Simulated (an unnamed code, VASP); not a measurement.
Two plane-wave programs on P

```
CELL_PARAMETERS angstrom
2.47085 -2.47093 0.00000
2.47085 2.47093 0.00000
0.00000 0.00000 4.96236
ATOMIC_POSITIONS crystal
P 0.75000 0.25000 0.02132
P 0.75000 0.25000 0.47868
P 0.25000 0.75000 0.97868
P 0.25000 0.75000 0.52132
```

Alike in both runs: functional PBE; k mesh 14 × 14 × 10; occupations gaussian, width 0.1 eV; no spin polarisation.

The unnamed code relaxed the structure, and its values are those at the end. VASP's run is a single point on that final structure, the one shown.

|  | VASP | unnamed code |
| --- | --- | --- |
| version | VASP 6.6.1 | unnamed code |
| potentials or method | VASP PAW PBE potentials, release 64 (P) | scalar-relativistic, plane waves, PAW |
| plane-wave cutoff (eV) | 520 | 420 |
| valence electrons in the cell | 20 | 20 |

|  | VASP | unnamed code | unnamed code less VASP |
| --- | --- | --- | --- |
| gap on the k mesh at the Fermi level (eV) | none | none | - |
| pressure (GPa) | -0.3 | 0.0 | +0.25 |
| rms of the force components (eV/Å) | 0.020 | 0.000 | -0.0195 |

A gap of «none» marks a metal or a gap that the smearing closes. The unnamed code's warnings: near symmetry operations not taken.

Run times:

- unnamed code: 29 s of wall time on 1 thread of an Arm Neoverse V2, started by `dft run input.yaml --threads 1 --pin off --max-ram 2560MiB --backend cpu --events-out ev --progress --plain --runs-dir out`.

Each run was timed once on a shared host, so it is rough. The unnamed code's time covers its whole relaxation, of 2 steps. The unnamed code was a development build.
